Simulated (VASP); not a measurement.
Here is a VASP 6.6.1 calculation.

Contents of INCAR:

```
SYSTEM = AlNi
PREC = Accurate
ENCUT = 600
EDIFF = 1E-6
ISMEAR = 0
SIGMA = 0.1
LREAL = .FALSE.
LASPH = .TRUE.
NELM = 120
ALGO = Normal
ISIF = 2
LWAVE = .FALSE.
LCHARG = .FALSE.
GGA = PE
NBANDS = 14
GGA_COMPAT = .FALSE.
```

The input KPOINTS:

```
Automatic mesh
0
G
  14 14 14
  0 0 0
```

The input POSCAR:

```
AlNi
1.0
    2.8927730343      0.0000000000      0.0000000000
    0.0000000000      2.8927730343      0.0000000000
    0.0000000000      0.0000000000      2.8927730343
Ni Al
1 1
Direct
    0.0000000000      0.0000000000      0.0000000000
    0.5000000000      0.5000000000      0.5000000000
```

Potentials or basis: VASP PAW PBE potentials, release 64 (Ni, Al).

Run with:

```sh
$ cat potpaw_PBE.64/Ni/POTCAR potpaw_PBE.64/Al/POTCAR > POTCAR
$ mpirun -np 1 vasp_std > vasp.out
```

Q: Estimate the pressure.

A: 0.0 GPa.

Q: Predict the band gap on the k mesh.

A: Zero (an odd number of electrons rules out a gap without spin polarisation).

Spin polarisation is off, so any magnetic state and its effect on volume and gap are missing.

Cost: the PBE single point behind this (2 atoms in its input) took 23 s (wall time) on one MPI rank of Intel Xeon 8481C. The host was shared, so the time is rough.
